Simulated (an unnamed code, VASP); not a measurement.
# Two plane-wave programs on GaN

```
Ga N
1.0
     4.54534    0.02980    0.01780
    -0.02980   -4.58675    0.01509
    -0.01780    0.01509   -4.57118
Ga N
4 4
Direct
  0.02499 0.00289 0.97809
  0.50310 0.48781 0.99739
  0.48209 0.01128 0.51965
  0.00597 0.52624 0.56177
  0.75871 0.74040 0.79369
  0.24480 0.22874 0.68746
  0.24856 0.74798 0.21354
  0.73179 0.25466 0.24840
```

Change from the starting cell: all atoms moved at random (sigma 0.15 Å a component), cell strained at random (sigma 0.01).

Alike in both runs: task single point; functional PBE; k mesh 6 × 6 × 6; occupations gaussian, width 0.05 eV; no spin polarisation.

|  | VASP | unnamed code |
| --- | --- | --- |
| version | VASP 6.6.1 | unnamed code |
| potentials or method | VASP PAW PBE potentials, release 64 (Ga_d, N), cutoff 520 eV | scalar-relativistic, plane waves, PAW |
| valence electrons in the cell | 72 | 72 |

|  | VASP | unnamed code | unnamed code less VASP |
| --- | --- | --- | --- |
| gap on the k mesh at the Fermi level (eV) | 0.55 | 0.57 | +0.013 |
| least direct gap on the mesh (eV) | 0.55 | 0.57 | +0.013 |
| pressure (GPa) | 6.1 | 6.2 | +0.12 |
| traceless stress, the component that is largest in VASP (GPa) | -6.91 | -7.00 | -0.094 |
| rms of the force components (eV/Å) | 2.585 | 2.622 | +0.0371 |

Atom by atom the forces differ by 0.046 eV/Å (rms over components).

How long it took:

- unnamed code: 21 s of wall time on 2 threads of an Arm Neoverse V2, started by `dft run input.yaml --threads 2 --pin off --max-ram 5120MiB --backend cpu --events-out ev --progress --plain --runs-dir out`.

Each time is that of a single run on a shared host, so it is rough. A time includes anything else that the run computed. The unnamed code was a development build. These times show the scale of the cost.
